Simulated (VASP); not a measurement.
# SiO2 (P4_2/mnm) in VASP: notebook

The runs below take SiO2 through single point, relaxation of cell and atoms, with r2SCAN, PBE.

Everything below comes from runs of VASP 6.6.1. Logs are shortened: lines on timing, memory, paths and dates and some standing lists are left out, and cuts for length are marked.

### 1 The cell of the first run

Symmetry: P4_2/mnm, No. 136, tetragonal system. The conventional cell has a = 4.185 Å, b = 4.185 Å, c = 2.669 Å, α = 90.00°, β = 90.00°, γ = 90.00°. Within 2.3 Å of Si (site symmetry mmm) lie 6 O at 1.76 to 1.81 Å. O (site symmetry m2m) has 3 Si at 1.76 to 1.81 Å and 1 O at 2.30 Å within 2.3 Å.

### 2 Single point, r2SCAN

File POSCAR:

```
SiO2
1.0
    4.1847325200      0.0000000000      0.0000000000
    0.0000000000      4.1847325200      0.0000000000
    0.0000000000      0.0000000000      2.6685159800
Si O
2 4
Direct
    0.0000000000      0.0000000000      0.0000000000
    0.5000000000      0.5000000000      0.5000000000
    0.3061014300      0.3061014300      0.0000000000
    0.1938985700      0.8061014300      0.5000000000
    0.6938985700      0.6938985700      0.0000000000
    0.8061014300      0.1938985700      0.5000000000
```

File INCAR.step1:

```
ALGO = Normal
EDIFF = 1E-4
ENCUT = 520
GGA = PE
ISMEAR = -1
LASPH = T
LCHARG = F
LREAL = F
LWAVE = T
NBANDS = 25
NELM = 80
PREC = Accurate
SIGMA = 0.02
```

File INCAR.step2:

```
ALGO = Normal
EDIFF = 1E-6
ENCUT = 520
ISIF = 2
ISMEAR = -1
ISTART = 1
LASPH = T
LCHARG = F
LMIXTAU = T
LREAL = F
LWAVE = F
METAGGA = R2SCAN
NBANDS = 25
NELM = 80
PREC = Accurate
SIGMA = 0.02
```

File KPOINTS:

```
k-points
0
Gamma
  8 8 10
```

Potentials or basis: VASP PAW PBE potentials, release 64 (Si, O).

The run is started by

```sh
cat potpaw_PBE.64/Si/POTCAR potpaw_PBE.64/O/POTCAR > POTCAR
cp INCAR.step1 INCAR
mpirun -np 1 vasp_std > vasp.out
cp INCAR.step2 INCAR
mpirun -np 1 vasp_std > vasp.out
```

OUTCAR:

```text
EDIFF = 1E-6
   ENCUT = 520
   ISIF = 2
   ISMEAR = -1
   ISTART = 1
   LASPH = T
   LREAL = F
   METAGGA = R2SCAN
   NELM = 80
   PREC = Accurate

 ion  position               nearest neighbor table
   1  0.000  0.000  0.000-   4 1.76   6 1.76   4 1.76   6 1.76   5 1.81   3 1.81
   2  0.500  0.500  0.500-   3 1.76   5 1.76   3 1.76   5 1.76   4 1.81   6 1.81
   3  0.306  0.306  0.000-   2 1.76   2 1.76   1 1.81
   4  0.194  0.806  0.500-   1 1.76   1 1.76   2 1.81
   5  0.694  0.694  0.000-   2 1.76   2 1.76   1 1.81
   6  0.806  0.194  0.500-   1 1.76   1 1.76   2 1.81

  LATTYP: Found a simple tetragonal cell.
 ALAT       =     4.1847325200
 C/A-ratio  =     0.6376789836

  Lattice vectors:

 A1 = (   4.1847325200,   0.0000000000,   0.0000000000)
 A2 = (   0.0000000000,   4.1847325200,   0.0000000000)
 A3 = (   0.0000000000,   0.0000000000,   2.6685159800)

Analysis of symmetry for initial positions (statically):
=====================================================================
 Subroutine PRICEL returns:
 Original cell was already a primitive cell.

 Routine SETGRP: Setting up the symmetry group for a
 simple tetragonal supercell.

 Subroutine GETGRP returns: Found 16 space group operations
 (whereof  8 operations were pure point group operations)
 out of a pool of 16 trial point group operations.

The static configuration has the point symmetry D_2h.
 The point group associated with its full space group is D_4h.

Analysis of symmetry for dynamics (positions and initial velocities):
=====================================================================
 Subroutine PRICEL returns:
 Original cell was already a primitive cell.

 Routine SETGRP: Setting up the symmetry group for a
 simple tetragonal supercell.

 Subroutine GETGRP returns: Found 16 space group operations
 (whereof  8 operations were pure point group operations)
 out of a pool of 16 trial point group operations.

The dynamic configuration has the point symmetry D_2h.
 The point group associated with its full space group is D_4h.

 Subroutine INISYM returns: Found 16 space group operations
 (whereof  8 operations are pure point group operations),
 and found     1 'primitive' translations

----------------------------------------------------------------------------------------

                                     Primitive cell

  volume of cell :      46.7310

  direct lattice vectors                    reciprocal lattice vectors
     4.184732520  0.000000000  0.000000000     0.238963899  0.000000000  0.000000000
     0.000000000  4.184732520  0.000000000     0.000000000  0.238963899  0.000000000
     0.000000000  0.000000000  2.668515980     0.000000000  0.000000000  0.374740121

  length of vectors
     4.184732520  4.184732520  2.668515980     0.238963899  0.238963899  0.374740121

  position of ions in fractional coordinates (direct lattice)
     0.000000000  0.000000000  0.000000000
     0.500000000  0.500000000  0.500000000
     0.306101430  0.306101430  0.000000000
     0.193898570  0.806101430  0.500000000
     0.693898570  0.693898570  0.000000000
     0.806101430  0.193898570  0.500000000

  ion indices of the primitive-cell ions
   primitive index   ion index
                 1           1
                 2           2
                 3           3
                 4           4
                 5           5
                 6           6

----------------------------------------------------------------------------------------

 KPOINTS: k-points

Automatic generation of k-mesh.
 Grid dimensions read from file:
 generate k-points for:    8    8   10

 Generating k-lattice:

  Cartesian coordinates                     Fractional coordinates (reciprocal lattice)
     0.029870487  0.000000000  0.000000000     0.125000000  0.000000000  0.000000000
     0.000000000  0.029870487  0.000000000     0.000000000  0.125000000  0.000000000
     0.000000000  0.000000000  0.037474012     0.000000000  0.000000000  0.100000000

  Length of vectors
     0.029870487  0.029870487  0.037474012

  Shift w.r.t. Gamma in fractional coordinates (k-lattice)
     0.000000000  0.000000000  0.000000000

 Subroutine IBZKPT returns following result:
 ===========================================

 Found     90 irreducible k-points:

 Following reciprocal coordinates:
            Coordinates               Weight
  0.000000  0.000000  0.000000      1.000000
  0.125000  0.000000  0.000000      4.000000
  0.250000  0.000000  0.000000      4.000000
  0.375000  0.000000  0.000000      4.000000
  0.500000  0.000000  0.000000      2.000000
  0.125000  0.125000  0.000000      4.000000
[... 16 lines left out ...]
  0.375000  0.125000  0.100000     16.000000
  0.500000  0.125000  0.100000      8.000000
 [... further k-points ...]
   k-points           NKPTS =     90   k-points in BZ     NKDIM =     90   number of bands    NBANDS=     25
   number of dos      NEDOS =    301   number of ions     NIONS =      6
   total plane-waves  NPLWV =  20480
   dimension x,y,z NGX =    32 NGY =   32 NGZ =   20
   dimension x,y,z NGXF=    64 NGYF=   64 NGZF=   40
   ions per type =               2   4
   NGX,Y,Z   is equivalent  to a cutoff of  12.71, 12.71, 12.46 a.u.
   NGXF,Y,Z  is equivalent  to a cutoff of  25.43, 25.43, 24.92 a.u.
 SYSTEM =  unknown system
   PREC   = accura    normal or accurate (medium, high low for compatibility)
   ISTART =      1    job   : 0-new  1-cont  2-samecut
   ICHARG =      0    charge: 1-file 2-atom 10-const
   ISPIN  =      1    spin polarized calculation?
   LNONCOLLINEAR =      F non collinear calculations
   LSORBIT =      F    spin-orbit coupling
   LASPH  =      T    aspherical Exc in radial PAW
   ENCUT  =  520.0 eV  38.22 Ry    6.18 a.u.   7.78  7.78  4.96*2*pi/ulx,y,z
   NELM   =     80;   NELMIN=  2; NELMDL=  0     # of ELM steps
   EDIFF  = 0.1E-05   stopping-criterion for ELM
   LREAL  =      F    real-space projection
   EDIFFG = 0.1E-04   stopping-criterion for IOM
   NSW    =      0    number of steps for IOM
   IBRION =     -1    ionic relax: 0-MD 1-quasi-New 2-CG
   NFREE  =      0    steps in history (QN), initial steepest desc. (CG)
   ISIF   =      2    stress and relaxation
   ISYM   =      2    0-nonsym 1-usesym 2-fastsym
   POTIM  = 0.5000    time-step for ionic-motion
   TEBEG  =    0.0;   TEEND  =   0.0 temperature during run
   PSTRESS=    0.0 pullay stress
   NELECT =      32.0000    total number of electrons
   NUPDOWN=      -1.0000    fix difference up-down
   EMIN   =  10.00;   EMAX   =-10.00  energy-range for DOS
   EFERMI =   0.00;   METHOD = LEGACY
   ISMEAR =    -1;   SIGMA  =   0.02  broadening in eV -4-tet -1-fermi 0-gaus
   EFERMI_NEDOS =   21; number of points for ismear=-14 and -15
   IALGO  =     38    algorithm
   IMIX   =      4    mixing-type and parameters
     AMIX     =   0.40;   BMIX     =  1.00
     AMIX_MAG =   1.60;   BMIX_MAG =  1.00
  volume/ion in A,a.u.               =       7.79        52.56
  Fermi-wavevector in a.u.,A,eV,Ry     =   1.442967  2.726812 28.329424  2.082154
  Thomas-Fermi vector in A             =   2.561428
   LORBIT       =      0    0 simple, 1 ext, 2 COOP (PROOUT), +10 PAW based schemes
   METAGGA = R2SCAN    functional components
   LHFCALC =     F    Hartree Fock is set to
   AEXX    =    0.0000 exact exchange contribution
   IVDW    =     0    specifies the selected vdW correction
   LEPSILON=     F    determine dielectric tensor
   LRPA    =     F    only Hartree local field effects (RPA)
 non-spin polarized calculation
  energy-cutoff  :      520.00
  volume of cell :       46.73
 maximum number of plane-waves:      1282
 NGX is ok and might be reduce to    32

 number of electron      31.9999977 magnetization

 Free energy of the ion-electron system (eV)
  ---------------------------------------------------
  ext. energy  EPLUGINS =         0.00000000
  ---------------------------------------------------
  free energy    TOTEN  =       -58.78555824 eV

  energy without entropy =      -58.78555824  energy(sigma->0) =      -58.78555824

 E-fermi :   8.1475     XC(G=0): -12.8686

 val. band max:        7.7929061484   @ k =   0.0000   0.0000   0.0000
 cond. band min:      14.3081008323   @ k =   0.0000   0.0000   0.0000
 fundamental gap:      6.5151946839
 Fermi energy:         8.1475049730

 k-point     1 :       0.0000    0.0000    0.0000
  band No.  band energies     occupation
      1     -15.7425      2.00000
      2     -12.1573      2.00000
      3     -12.1573      2.00000
      4     -11.8979      2.00000
      5      -3.2404      2.00000
      6       1.2851      2.00000
[... 17 lines left out ...]
     24      23.3099      0.00000
     25      24.7797      0.00000

 k-point     2 :       0.1250    0.0000    0.0000
  band No.  band energies     occupation
      1     -15.6599      2.00000
      2     -12.5852      2.00000
      3     -12.1161      2.00000
      4     -11.6446      2.00000
      5      -3.1228      2.00000
      6       0.7997      2.00000
[... 17 lines left out ...]
     24      22.8929      0.00000
     25      24.6822      0.00000

 k-point     3 :       0.2500    0.0000    0.0000
  band No.  band energies     occupation
      1     -15.4160      2.00000
      2     -13.2196      2.00000
      3     -12.0003      2.00000
      4     -11.4935      2.00000
      5      -2.7915      2.00000
      6      -0.0391      2.00000
[... 552 lines left out ...]
 k-point    23 :       0.3750    0.1250    0.1000
  band No.  band energies     occupation
      1     -14.8300      2.00000
      2     -13.7483      2.00000
      3     -11.9210      2.00000
      4     -11.5464      2.00000
      5      -2.0311      2.00000
      6      -0.6837      2.00000
[... 17 lines left out ...]
     24      22.5532      0.00000
     25      23.5365      0.00000

 k-point    24 :       0.5000    0.1250    0.1000
  band No.  band energies     occupation
      1     -14.3296      2.00000
      2     -14.3296      2.00000
      3     -11.7201      2.00000
      4     -11.7201      2.00000
      5      -1.3935      2.00000
      6      -1.3935      2.00000
[... 17 lines left out ...]
     24      21.9621      0.00000
     25      23.7072      0.00000

 [... further k-points ...]

------------------------ aborting loop because EDIFF is reached ----------------------------------------

  FORCE on cell =-STRESS in cart. coord.  units (eV):
  Direction    XX          YY          ZZ          XY          YZ          ZX
  --------------------------------------------------------------------------------------
  -------------------------------------------------------------------------------------
  Total        0.0577844      0.0577844      0.3285593      0.0000000      0.0000000      0.0000000
  in kB        1.9811443      1.9811443     11.2646854      0.0000000      0.0000000      0.0000000
  external PRESSURE =       5.0756580 kB  Pullay stress =       0.0000000 kB

 VOLUME and BASIS-vectors are now :
 -----------------------------------------------------------------------------
  energy-cutoff  :      520.00
  volume of cell :       46.73
      direct lattice vectors                 reciprocal lattice vectors
     4.184732520  0.000000000  0.000000000     0.238963899  0.000000000  0.000000000
     0.000000000  4.184732520  0.000000000     0.000000000  0.238963899  0.000000000
     0.000000000  0.000000000  2.668515980     0.000000000  0.000000000  0.374740121

 POSITION                                       TOTAL-FORCE (eV/Angst)
 -----------------------------------------------------------------------------------
      0.00000      0.00000      0.00000         0.000000      0.000000     -0.000000
      2.09237      2.09237      1.33426         0.000000      0.000000     -0.000000
      1.28095      1.28095      0.00000        -0.016841     -0.016841      0.000000
      0.81141      3.37332      1.33426         0.016841     -0.016841     -0.000000
      2.90378      2.90378      0.00000         0.016841      0.016841     -0.000000
      3.37332      0.81141      1.33426        -0.016841      0.016841     -0.000000
 -----------------------------------------------------------------------------------
    total drift:                                0.000000     -0.000000      0.000000

  FREE ENERGIE OF THE ION-ELECTRON SYSTEM (eV)
  ---------------------------------------------------
  free  energy   TOTEN  =       -58.7855582366 eV

  energy  without entropy=      -58.7855582366  energy(sigma->0) =      -58.78555824
```

Run time: 1.8 min. Hardware: 1 thread of Intel Xeon 6975P-C (Granite Rapids), shared host; peak memory 0.2 GiB.

What came out:

```
Free energy            : -58.7856 eV
Pressure               : 0.5 GPa
Largest force          : 0.024 eV/Å
Band gap on the k mesh : 6.52 eV
```

Forces on the atoms (eV/Å):
```
Si   0.000  0.000  0.000
Si   0.000  0.000  0.000
O   -0.017 -0.017  0.000
O    0.017 -0.017  0.000
O    0.017  0.017  0.000
O   -0.017  0.017  0.000
```

Stress tensor (GPa, compression positive):
```
0.20 0.00 0.00
0.00 0.20 0.00
0.00 0.00 1.13
```

Levels at points of the mesh, in eV from the valence-band top:
```
           k point  band 13  band 14  band 15  band 16  band 17  band 18  band 19  band 20
(0.00, 0.00, 0.00)    -2.52    -0.88    -0.88     0.00     6.52     7.64     9.47     9.47
(0.50, 0.00, 0.00)    -2.72    -2.72    -1.08    -1.08     8.70     8.70    10.05    10.05
(0.50, 0.50, 0.00)    -2.68    -2.68    -2.32    -2.32     8.40     8.40    11.05    11.05
(0.00, 0.00, 0.50)    -3.11    -3.11    -2.71    -2.71    10.14    10.14    13.74    13.74
(0.50, 0.00, 0.50)    -2.31    -2.31    -1.80    -1.80     9.81     9.81    10.89    10.89
(0.50, 0.50, 0.50)    -1.79    -1.79    -1.60    -1.60     8.16     8.16    12.00    12.00
```

Caveat: the PAW data sets were made with another functional, which shifts forces and pressure a little. r2SCAN opens gaps a little over a GGA but as a rule still falls short of measured ones.

### 3 Relaxation of cell and atoms, PBE

This run uses another cell than the first one, of 7.75 Å³/atom.

File INCAR:

```
SYSTEM = SiO2
  ALGO = Normal
  EDIFF = 1E-6
  EDIFFG = -0.01
  ENCUT = 600
  GGA = PE
  IBRION = 2
  ISIF = 3
  ISMEAR = -1
  LASPH = .TRUE.
  LCHARG = .FALSE.
  LREAL = .FALSE.
  LWAVE = .FALSE.
  NELM = 80
  NSW = 80
  PREC = Accurate
  SIGMA = 0.02
```

File KPOINTS:

```
k-points
0
G
  6 6 10
  0 0 0
```

File POSCAR:

```
SiO2
1.0
    4.1773000000      0.0000000000      0.0000000000
    0.0000000000      4.1773000000      0.0000000000
    0.0000000000      0.0000000000      2.6652000000
Si O
2 4
Direct
    0.0000000000      0.0000000000      0.0000000000
    0.5000000000      0.5000000000      0.5000000000
    0.3059000000      0.3059000000      0.0000000000
    0.1941000000      0.8059000000      0.5000000000
    0.6941000000      0.6941000000      0.0000000000
    0.8059000000      0.1941000000      0.5000000000
```

Potentials or basis: VASP PAW PBE potentials, release 64 (Si, O).

The run is started by

```sh
cat potpaw_PBE.64/Si/POTCAR potpaw_PBE.64/O/POTCAR > POTCAR
mpirun -np 1 vasp_std > vasp.out
```

Run time: 83 s. Hardware: 1 thread of Intel Xeon 6975P-C (Granite Rapids), shared host; peak memory 0.2 GiB.

Results (log left out):

```
Free energy                           : -46.3242 eV
Relaxed volume                        : 8.04 Å³/atom
Relaxed cell                          : a = 4.231 Å, b = 4.231 Å, c = 2.693 Å, α = 90.00°, β = 90.00°, γ = 90.00°
Space group after relaxing (to 0.1 Å) : P4_2/mnm (No. 136)
Energy gained by relaxing             : 9.2 meV/atom
Ionic steps                           : 7
Pressure after relaxing               : -0.1 GPa
Largest force after relaxing          : 0.003 eV/Å
Band gap on the k mesh                : 5.03 eV
```

Forces in eV/Å, atoms in the order of the input:
```
Si   0.000  0.000  0.000
Si   0.000  0.000  0.000
O    0.002  0.002  0.000
O   -0.002  0.002  0.000
O   -0.002 -0.002  0.000
O    0.002 -0.002  0.000
```

Stress tensor (GPa, compression positive):
```
-0.07  0.00  0.00
 0.00 -0.07  0.00
 0.00  0.00 -0.17
```

Step by step:
| step | energy change (eV) | largest force (eV/Å) | pressure (GPa) | volume (Å³) |
| --- | --- | --- | --- | --- |
| 1 | 0.0000 | 0.0984 | 10.97 | 46.51 |
| 2 | 0.0338 | 0.4650 | -11.92 | 50.17 |
| 3 | -0.0520 | 0.1697 | 0.08 | 48.07 |
| 4 | -0.0520 | 0.1647 | 0.27 | 48.03 |
| 5 | -0.0546 | 0.0198 | 0.15 | 48.16 |
| 6 | -0.0546 | 0.0181 | 0.15 | 48.16 |
| 7 | -0.0549 | 0.0033 | -0.10 | 48.23 |

Final structure:
```
CELL_PARAMETERS angstrom
4.23147 0.00000 0.00000
0.00000 4.23147 0.00000
0.00000 0.00000 2.69337
ATOMIC_POSITIONS crystal
Si 0.00000 0.00000 0.00000
Si 0.50000 0.50000 0.50000
O 0.30674 0.30674 0.00000
O 0.19326 0.80674 0.50000
O 0.69326 0.69326 0.00000
O 0.80674 0.19326 0.50000
```

Levels at points of the mesh, in eV from the valence-band top:
```tsv
k point	band 13	band 14	band 15	band 16	band 17	band 18	band 19	band 20
(0.00, 0.00, 0.00)	-2.50	-0.85	-0.85	0.00	5.03	6.59	8.27	8.27
(0.50, 0.00, 0.00)	-2.62	-2.62	-1.04	-1.04	7.29	7.29	8.86	8.86
(0.50, 0.50, 0.00)	-2.55	-2.55	-2.17	-2.17	7.01	7.01	9.77	9.77
(0.00, 0.00, 0.50)	-2.89	-2.89	-2.56	-2.56	8.64	8.64	12.33	12.33
(0.50, 0.00, 0.50)	-2.21	-2.21	-1.67	-1.67	8.43	8.43	9.46	9.46
(0.50, 0.50, 0.50)	-1.72	-1.72	-1.47	-1.47	6.81	6.81	10.71	10.71
```

A k mesh can miss the band edges. Zero-point motion and thermal expansion aren't in these numbers.
